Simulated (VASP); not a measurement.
LiTmH4: single point with PBE

The system is LiTmH4.

```
Li Tm H
1.0
     4.25494    0.00000    0.00000
     0.00000    4.25494    0.00000
     0.00000    0.00000    3.52509
Li Tm H
1 1 4
Direct
  0.50000 0.50000 0.50000
  0.00000 0.00000 0.00000
  0.64607 0.64607 0.00000
  0.35393 0.35393 0.00000
  0.35393 0.64607 0.00000
  0.64607 0.35393 0.00000
```

```yaml
Program: VASP 6.6.1
Task: single point
Functional: PBE
Potentials_or_basis: VASP PAW PBE potentials, release 64 (Li_sv, Tm, H)
Cutoff: 750 eV
k_mesh: 3 × 3 × 3
Occupations: gaussian, width 0.15 eV
Spin: no spin polarisation
```

The pressure is 3.4 GPa and the largest force is 0.065 eV/Å. The band gap on the k mesh is zero (band 15 reaches 1.51 eV, above the bottom of band 16 at 1.38 eV).

Forces on the atoms (eV/Å):
```
Li   0.000  0.000  0.000
Tm   0.000  0.000  0.000
H    0.046  0.046  0.000
H   -0.046 -0.046  0.000
H   -0.046  0.046  0.000
H    0.046 -0.046  0.000
```

Stress tensor (GPa, compression positive):
```
5.06 0.00 0.00
0.00 5.06 0.00
0.00 0.00 0.11
```

Levels at points of the mesh, in eV from the Fermi level:
| k point | band 13 | band 14 | band 15 | band 16 | band 17 | band 18 |
| --- | --- | --- | --- | --- | --- | --- |
| (0.00, 0.00, 0.00) | -0.16 | -0.13 | 0.01 | 0.01 | 0.67 | 1.38 |

Run time: 32 s on 1 thread of Intel(R) Xeon(R) Platinum 8488C (Sapphire Rapids) (shared host), peak memory 0.23 GiB.

Caveat: the k points lie up to 0.59 Å⁻¹ apart; spin-orbit coupling is left out, which moves the levels of the heavy elements; without U or exact exchange the f levels are misplaced, which can close gaps and shift moments and volumes. Spin polarisation is off, so any magnetic state and its effect on volume and gap are missing.
